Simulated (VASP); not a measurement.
# CdSe in VASP: a series of runs

Aim: see how the results for CdSe move with the level of theory and the settings. Levels: PBEsol, LDA. Tasks: single point.

All numbers are computed with VASP 6.6.1; they aren't measurements. Logs are shortened: lines on timing, memory, paths and dates and some standing lists are left out, and cuts for length are marked.

**1. The cell of the first run**

The cell holds a slab with vacuum, 2 atoms: a = 4.413 Å, b = 4.413 Å, c = 24.600 Å, α = 90.00°, β = 90.00°, γ = 120.00°.

**2. Single point, PBEsol**

INCAR

```
PREC = Accurate
ENCUT = 400
EDIFF = 1E-6
ISMEAR = 1
SIGMA = 0.001
LREAL = False
LASPH = True
NELM = 120
ALGO = Normal
ISIF = 2
LWAVE = False
LCHARG = True
LDIPOL = True
IDIPOL = 3
DIPOL = 0.5 0.5 0.333
GGA = PS
LELF = True
LVHAR = True
LVACPOTAV = True
NBANDS = 16
GGA_COMPAT = False
NELMDL = -8
```

KPOINTS

```
Automatic mesh
0
Gamma
  6 6 1
```

POSCAR

```
CdSe
1.0
    4.4131051849      0.0000000000      0.0000000000
   -2.2065525924      3.8218611997      0.0000000000
    0.0000000000      0.0000000000     24.6000000000
Cd Se
1 1
Direct
    0.3333333333      0.6666666667      0.3310589535
    0.6666666667      0.3333333333      0.3356077131
```

Potentials or basis: VASP PAW PBE potentials, release 64 (Cd, Se).

On the command line:

```
cat potpaw_PBE.64/Cd/POTCAR potpaw_PBE.64/Se/POTCAR > POTCAR
mpirun -np 1 vasp_std > vasp.out
```

OUTCAR:

```text
PREC = Accurate
   ENCUT = 400
   EDIFF = 1E-6
   ISMEAR = 1
   LREAL = False
   LASPH = True
   NELM = 120
   ISIF = 2
   GGA = PS
   NELMDL = -8

 ion  position               nearest neighbor table
   1  0.333  0.667  0.331-   2 2.55   2 2.55   2 2.55
   2  0.667  0.333  0.336-   1 2.55   1 2.55   1 2.55

  LATTYP: Found a hexagonal cell.
 ALAT       =     4.4131051849
 C/A-ratio  =     5.5743062921

  Lattice vectors:

 A1 = (   4.4131051849,   0.0000000000,   0.0000000000)
 A2 = (  -2.2065525924,   3.8218611997,   0.0000000000)
 A3 = (   0.0000000000,   0.0000000000,  24.6000000000)

Analysis of symmetry for initial positions (statically):
=====================================================================
 Subroutine PRICEL returns:
 Original cell was already a primitive cell.

 Routine SETGRP: Setting up the symmetry group for a
 hexagonal supercell.

 Subroutine GETGRP returns: Found  6 space group operations
 (whereof  6 operations were pure point group operations)
 out of a pool of 24 trial point group operations.

The static configuration has the point symmetry C_3v.

Analysis of symmetry for dynamics (positions and initial velocities):
=====================================================================
 Subroutine PRICEL returns:
 Original cell was already a primitive cell.

 Routine SETGRP: Setting up the symmetry group for a
 hexagonal supercell.

 Subroutine GETGRP returns: Found  6 space group operations
 (whereof  6 operations were pure point group operations)
 out of a pool of 24 trial point group operations.

The dynamic configuration has the point symmetry C_3v.

 Subroutine INISYM returns: Found  6 space group operations
 (whereof  6 operations are pure point group operations),
 and found     1 'primitive' translations

----------------------------------------------------------------------------------------

                                     Primitive cell

  volume of cell :     414.9104

  direct lattice vectors                    reciprocal lattice vectors
     4.413105185  0.000000000  0.000000000     0.226597817  0.130826310  0.000000000
    -2.206552592  3.821861200  0.000000000     0.000000000  0.261652621  0.000000000
     0.000000000  0.000000000 24.600000000     0.000000000  0.000000000  0.040650407

  length of vectors
     4.413105185  4.413105185 24.600000000     0.261652621  0.261652621  0.040650407

  position of ions in fractional coordinates (direct lattice)
     0.333333333  0.666666667  0.331058953
     0.666666667  0.333333333  0.335607713

  ion indices of the primitive-cell ions
   primitive index   ion index
                 1           1
                 2           2

----------------------------------------------------------------------------------------

 KPOINTS: Automatic mesh

Automatic generation of k-mesh.
 Grid dimensions read from file:
 generate k-points for:    6    6    1

 Generating k-lattice:

  Cartesian coordinates                     Fractional coordinates (reciprocal lattice)
     0.037766303  0.021804385  0.000000000     0.166666667  0.000000000  0.000000000
     0.000000000  0.043608770  0.000000000     0.000000000  0.166666667  0.000000000
     0.000000000  0.000000000  0.040650407     0.000000000  0.000000000  1.000000000

  Length of vectors
     0.043608770  0.043608770  0.040650407

  Shift w.r.t. Gamma in fractional coordinates (k-lattice)
     0.000000000  0.000000000  0.000000000

 Subroutine IBZKPT returns following result:
 ===========================================

 Found      7 irreducible k-points:

 Following reciprocal coordinates:
            Coordinates               Weight
  0.000000  0.000000  0.000000      1.000000
  0.166667  0.000000  0.000000      6.000000
  0.333333  0.000000  0.000000      6.000000
  0.500000  0.000000  0.000000      3.000000
  0.166667  0.166667  0.000000      6.000000
  0.333333  0.166667  0.000000     12.000000
  0.333333  0.333333  0.000000      2.000000
   k-points           NKPTS =      7   k-points in BZ     NKDIM =      7   number of bands    NBANDS=     16
   number of dos      NEDOS =    301   number of ions     NIONS =      2
   total plane-waves  NPLWV = 144000
   dimension x,y,z NGX =    30 NGY =   30 NGZ =  160
   dimension x,y,z NGXF=    60 NGYF=   60 NGZF=  320
   ions per type =               1   1
   NGX,Y,Z   is equivalent  to a cutoff of  11.30, 11.30, 10.81 a.u.
   NGXF,Y,Z  is equivalent  to a cutoff of  22.60, 22.60, 21.63 a.u.
 SYSTEM =  unknown system
   PREC   = accura    normal or accurate (medium, high low for compatibility)
   ISTART =      0    job   : 0-new  1-cont  2-samecut
   ICHARG =      2    charge: 1-file 2-atom 10-const
   ISPIN  =      1    spin polarized calculation?
   LNONCOLLINEAR =      F non collinear calculations
   LSORBIT =      F    spin-orbit coupling
   LASPH  =      T    aspherical Exc in radial PAW
   ENCUT  =  400.0 eV  29.40 Ry    5.42 a.u.   7.20  7.20 40.12*2*pi/ulx,y,z
   NELM   =    120;   NELMIN=  2; NELMDL= -8     # of ELM steps
   EDIFF  = 0.1E-05   stopping-criterion for ELM
   LREAL  =      F    real-space projection
   EDIFFG = 0.1E-04   stopping-criterion for IOM
   NSW    =      0    number of steps for IOM
   IBRION =     -1    ionic relax: 0-MD 1-quasi-New 2-CG
   NFREE  =      0    steps in history (QN), initial steepest desc. (CG)
   ISIF   =      2    stress and relaxation
   ISYM   =      2    0-nonsym 1-usesym 2-fastsym
   POTIM  = 0.5000    time-step for ionic-motion
   TEBEG  =    0.0;   TEEND  =   0.0 temperature during run
   PSTRESS=    0.0 pullay stress
   NELECT =      18.0000    total number of electrons
   NUPDOWN=      -1.0000    fix difference up-down
   EMIN   =  10.00;   EMAX   =-10.00  energy-range for DOS
   EFERMI =   0.00;   METHOD = LEGACY
   ISMEAR =     1;   SIGMA  =   0.00  broadening in eV -4-tet -1-fermi 0-gaus
   EFERMI_NEDOS =   21; number of points for ismear=-14 and -15
   IALGO  =     38    algorithm
   IMIX   =      4    mixing-type and parameters
     AMIX     =   0.40;   BMIX     =  1.00
     AMIX_MAG =   1.60;   BMIX_MAG =  1.00
  volume/ion in A,a.u.               =     207.46      1399.98
  Fermi-wavevector in a.u.,A,eV,Ry     =   0.575238  1.087042  4.502151  0.330899
  Thomas-Fermi vector in A             =   1.617252
   LORBIT       =      0    0 simple, 1 ext, 2 COOP (PROOUT), +10 PAW based schemes
   GGA     = PS    functional components
   LHFCALC =     F    Hartree Fock is set to
   AEXX    =    0.0000 exact exchange contribution
   IVDW    =     0    specifies the selected vdW correction
   LEPSILON=     F    determine dielectric tensor
   LRPA    =     F    only Hartree local field effects (RPA)
 non-spin polarized calculation
 Methfessel and Paxton  Order N= 1 SIGMA  =   0.00
  energy-cutoff  :      400.00
  volume of cell :      414.91
 maximum number of plane-waves:      7552
 NGX is ok and might be reduce to    30
   NGX = 15   NGY = 15   NGZ = 81

 dipolmoment           0.000000      0.000000     -0.000000 electrons x Angstroem

 number of electron      17.9999984 magnetization

 dipolmoment           0.000000      0.000000      0.021529 electrons x Angstroem

 Free energy of the ion-electron system (eV)
  ---------------------------------------------------
  ext. energy  EPLUGINS =         0.00000000
  ---------------------------------------------------
  free energy    TOTEN  =        -5.52100143 eV

  energy without entropy =       -5.52100143  energy(sigma->0) =       -5.52100143

 E-fermi :  -4.9446     XC(G=0):  -1.6750

 val. band max:       -4.9556033151   @ k =   0.3333   0.3333   0.0000
 cond. band min:      -3.8650096858   @ k =   0.0000   0.0000   0.0000
 fundamental gap:      1.0905936293
 Fermi energy:        -4.9446265631

 k-point     1 :       0.0000    0.0000    0.0000
  band No.  band energies     occupation
      1     -16.8666      2.00000
      2     -12.7866      2.00000
      3     -12.7866      2.00000
      4     -12.3313      2.00000
      5     -12.3313      2.00000
      6     -12.1390      2.00000
[... 8 lines left out ...]
     15       1.4703      0.00000
     16       1.4703      0.00000

 k-point     2 :       0.1667    0.0000    0.0000
  band No.  band energies     occupation
      1     -16.7915      2.00000
      2     -12.7464      2.00000
      3     -12.7299      2.00000
      4     -12.3531      2.00000
      5     -12.3339      2.00000
      6     -12.1194      2.00000
[... 8 lines left out ...]
     15       1.4342      0.00000
     16       2.1836      0.00000

 k-point     3 :       0.3333    0.0000    0.0000
  band No.  band energies     occupation
      1     -16.6386      2.00000
      2     -12.6152      2.00000
      3     -12.6095      2.00000
      4     -12.3947      2.00000
      5     -12.3392      2.00000
      6     -12.0706      2.00000
[... 8 lines left out ...]
     15       2.2932      0.00000
     16       2.7815      0.00000

 k-point     4 :       0.5000    0.0000    0.0000
  band No.  band energies     occupation
      1     -16.5611      2.00000
      2     -12.5456      2.00000
      3     -12.5171      2.00000
      4     -12.4138      2.00000
      5     -12.3415      2.00000
      6     -12.0308      2.00000
[... 8 lines left out ...]
     15       3.3517      0.00000
     16       3.4382      0.00000

 k-point     5 :       0.1667    0.1667    0.0000
  band No.  band energies     occupation
      1     -16.6773      2.00000
      2     -12.6873      2.00000
      3     -12.6133      2.00000
      4     -12.3820      2.00000
      5     -12.3405      2.00000
      6     -12.0796      2.00000
[... 8 lines left out ...]
     15       1.8624      0.00000
     16       2.5719      0.00000

 k-point     6 :       0.3333    0.1667    0.0000
  band No.  band energies     occupation
      1     -16.5616      2.00000
      2     -12.5888      2.00000
      3     -12.5091      2.00000
      4     -12.4075      2.00000
      5     -12.3490      2.00000
      6     -11.9924      2.00000
[... 8 lines left out ...]
     15       2.9345      0.00000
     16       3.0931      0.00000

 k-point     7 :       0.3333    0.3333    0.0000
  band No.  band energies     occupation
      1     -16.5234      2.00000
      2     -12.5437      2.00000
      3     -12.5174      2.00000
      4     -12.4084      2.00000
      5     -12.3598      2.00000
      6     -11.9037      2.00000
[... 8 lines left out ...]
     15       3.6763      0.00000
     16       3.8613      0.00000

------------------------ aborting loop because EDIFF is reached ----------------------------------------

  FORCE on cell =-STRESS in cart. coord.  units (eV):
  Direction    XX          YY          ZZ          XY          YZ          ZX
  --------------------------------------------------------------------------------------
  -------------------------------------------------------------------------------------
  Total       -0.5314595     -0.5314595     -0.1325556     -0.0000000      0.0000000     -0.0000000
  in kB       -2.0522319     -2.0522319     -0.5118636     -0.0000000      0.0000000     -0.0000000
  external PRESSURE =      -1.5387758 kB  Pullay stress =       0.0000000 kB

 VOLUME and BASIS-vectors are now :
 -----------------------------------------------------------------------------
  energy-cutoff  :      400.00
  volume of cell :      414.91
      direct lattice vectors                 reciprocal lattice vectors
     4.413105185  0.000000000  0.000000000     0.226597817  0.130826310  0.000000000
    -2.206552592  3.821861200  0.000000000     0.000000000  0.261652621  0.000000000
     0.000000000  0.000000000 24.600000000     0.000000000  0.000000000  0.040650407

 POSITION                                       TOTAL-FORCE (eV/Angst)
 -----------------------------------------------------------------------------------
     -0.00000      2.54791      8.14405        -0.000000      0.000000     -0.012866
      2.20655      1.27395      8.25595         0.000000     -0.000000      0.012866
 -----------------------------------------------------------------------------------
    total drift:                               -0.000000      0.000000     -0.000574

  FREE ENERGIE OF THE ION-ELECTRON SYSTEM (eV)
  ---------------------------------------------------
  free  energy   TOTEN  =        -5.5210014326 eV

  energy  without entropy=       -5.5210014326  energy(sigma->0) =       -5.52100143

 vacuum level on the upper side and lower side of the slab         0.966         0.735
```

Wall time 2.2 min (1 thread of Intel Xeon 8481C, shared host); peak memory 0.37 GiB.

What came out:

| Item | Value |
| --- | --- |
| Free energy | -5.5210 eV |
| Largest force | 0.013 eV/Å |
| Band gap on the k mesh | 1.09 eV (least direct gap 1.11 eV) |

Forces on the atoms (eV/Å):
```
Cd   0.000  0.000 -0.013
Se   0.000  0.000  0.013
```

Caveat: the PAW data sets were made with another functional, which shifts forces and pressure a little.

**3. Single point, PBEsol**

INCAR

```
SYSTEM = CdSe
PREC = Accurate
ENCUT = 400
EDIFF = 1E-6
ISMEAR = 0
SIGMA = 0.01
LREAL = .FALSE.
LASPH = .TRUE.
NELM = 120
ALGO = Normal
ISIF = 2
LWAVE = .FALSE.
LCHARG = .FALSE.
LDIPOL = .TRUE.
IDIPOL = 3
DIPOL = 0.5 0.5 0.333
GGA = PS
NBANDS = 16
GGA_COMPAT = .FALSE.
NELMDL = -8
```

KPOINTS

```
regular mesh
0
G
  6 6 1
  0 0 0
```

POSCAR is that of step 2.

Potentials or basis: VASP PAW PBE potentials, release 64 (Cd, Se).

On the command line:

```
cat potpaw_PBE.64/Cd/POTCAR potpaw_PBE.64/Se/POTCAR > POTCAR
mpirun -np 1 vasp_std > vasp.out
```

Wall time 1.8 min (1 thread of Intel Xeon 8481C, shared host); peak memory 0.37 GiB.

The run converged. Its results:

| Quantity | Value |
| --- | --- |
| Free energy | -5.5210 eV |
| Largest force | 0.013 eV/Å |
| Band gap on the k mesh | 1.09 eV (least direct gap 1.11 eV) |

Forces in eV/Å, atoms in the order of the input:
```
Cd   0.000  0.000 -0.013
Se   0.000  0.000  0.013
```

Levels at points of the mesh, in eV from the valence-band top:
```tsv
k point	band 6	band 7	band 8	band 9	band 10	band 11	band 12	band 13
(0.00, 0.00, 0.00)	-7.18	-1.11	-0.02	-0.02	1.09	5.16	5.47	5.87
(0.50, 0.00, 0.00)	-7.08	-3.70	-1.29	-0.14	3.27	4.32	7.16	7.47
```

Caveat: the PAW data sets were made with another functional, which shifts forces and pressure a little.

**4. Single point, PBEsol**

INCAR

```
SYSTEM = CdSe
ALGO     = Normal         ! electronic algorithm
DIPOL    = 0.5 0.5 0.333
EDIFF    = 1E-6           ! SCF threshold, eV
ENCUT    = 400            ! plane-wave cutoff, eV
GGA      = PS             ! functional
GGA_COMPAT= .FALSE.      
IDIPOL   = 3            
ISIF     = 2              ! what is computed and relaxed
ISMEAR   = 0              ! smearing method
LASPH    = .TRUE.         ! aspherical terms in the spheres
LCHARG   = .FALSE.        ! write CHGCAR
LDIPOL   = .TRUE.       
LREAL    = .FALSE.        ! projectors in reciprocal space
LWAVE    = .FALSE.        ! write WAVECAR
NBANDS   = 16             ! bands
NELM     = 120            ! most SCF steps
NELMDL   = -8           
PREC     = Accurate       ! precision mode
SIGMA    = 0.01           ! smearing width, eV
```

KPOINTS

```
Automatic mesh
0
Gamma
  6 6 1
  0 0 0.5
```

POSCAR is that of step 3.

On the command line:

```
cat potpaw_PBE.64/Cd/POTCAR potpaw_PBE.64/Se/POTCAR > POTCAR
mpirun -np 1 vasp_std > vasp.out
```

It took 1.8 min on 1 thread of Intel Xeon 8481C, shared host; peak memory 0.37 GiB.

It converged, with:

- Free energy: -5.5212 eV
- Largest force: 0.013 eV/Å
- Band gap on the k mesh: 1.09 eV (least direct gap 1.11 eV)

Forces on the atoms (eV/Å):
```
Cd   0.000  0.000 -0.013
Se   0.000  0.000  0.013
```

Levels at points of the mesh, in eV from the valence-band top:
| k point | band 5 | band 6 | band 7 | band 8 | band 9 | band 10 | band 11 | band 12 | band 13 | band 14 |
| --- | --- | --- | --- | --- | --- | --- | --- | --- | --- | --- |
| (0.00, 0.00, 0.50) | -7.38 | -7.18 | -1.11 | -0.02 | -0.02 | 1.09 | 5.16 | 5.48 | 5.85 | 6.31 |
| (0.50, 0.00, 0.50) | -7.39 | -7.08 | -3.70 | -1.29 | -0.14 | 3.27 | 4.32 | 7.16 | 7.47 | 7.84 |

Caveat: the PAW data sets were made with another functional, which shifts forces and pressure a little.

(Part 1 of 2 ends here.)
